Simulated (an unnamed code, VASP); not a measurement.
One calculation of HgTe, two programs

Contents of INCAR:

```
ALGO = Normal
EDIFF = 1E-7
ENCUT = 520
GGA = PS
ISIF = 2
ISMEAR = -1
LASPH = T
LCHARG = F
LREAL = F
LWAVE = F
NBANDS = 16
NELM = 80
PREC = Accurate
SIGMA = 0.02
```

The input KPOINTS:

```
k-points
0
Gamma
  8 8 8
```

Contents of POSCAR:

```
HgTe
1.0
   -3.0456030000      3.0456030000      1.5594100000
    3.0456030000     -3.0456030000      1.5594100000
    3.0456030000      3.0456030000     -1.5594100000
Hg Te
1 1
Direct
    0.2339682957      0.7339682957      0.5000000000
    0.0000000000      0.0000000000      0.0000000000
```

Input for the unnamed code:

```yaml
crystal:
  lattice:
    - [-3.045603, 3.045603, 1.55941]
    - [3.045603, -3.045603, 1.55941]
    - [3.045603, 3.045603, -1.55941]
  atoms:
    - { symbol: Hg, position: [0.23396829570157945, 0.7339682957015794, 0.5] }
    - { symbol: Te, position: [0.0, 0.0, 0.0] }
basis:
  ecutwfc: 550.0
kpoints:
  mp_grid:
    grid: [8, 8, 8]
hamiltonian:
  xc: pbesol
  pseudopotentials:
    kind: paw
scf:
  convergence:
    dr2_threshold: 1.0e-10
  occupations:
    method: fermi_dirac
    width: 0.02
output:
  forces: true
```

Alike in both runs: task single point; functional PBEsol; k mesh 8 × 8 × 8; occupations fermi-dirac, width 0.02 eV; no spin polarisation.

|  | VASP | unnamed code |
| --- | --- | --- |
| version | VASP 6.6.1 | unnamed code |
| potentials or method | VASP PAW PBE potentials, release 64 (Hg, Te), cutoff 520 eV | plane waves, PAW |
| valence electrons in the cell | 18 | 36 |

|  | VASP | unnamed code | unnamed code less VASP |
| --- | --- | --- | --- |
| rms of the force components (eV/Å) | 0.006 | 0.006 | 0.0000 |

VASP's potentials were made for PBE, not for PBEsol. Atom by atom the forces differ by 0.000 eV/Å (rms over components). VASP's potentials hold 18 valence electrons a cell and the unnamed code's 36, so a difference there can come from the potentials and not from the codes.

Spin-orbit coupling is off throughout.

Time and hardware:

- unnamed code: 17 s of wall time on 1 thread of an Arm Neoverse V1.

Each time is that of a single run on a shared host, so it is rough. A run may also have computed things that aren't shown. The unnamed code was a development build. These times show the scale of the cost.
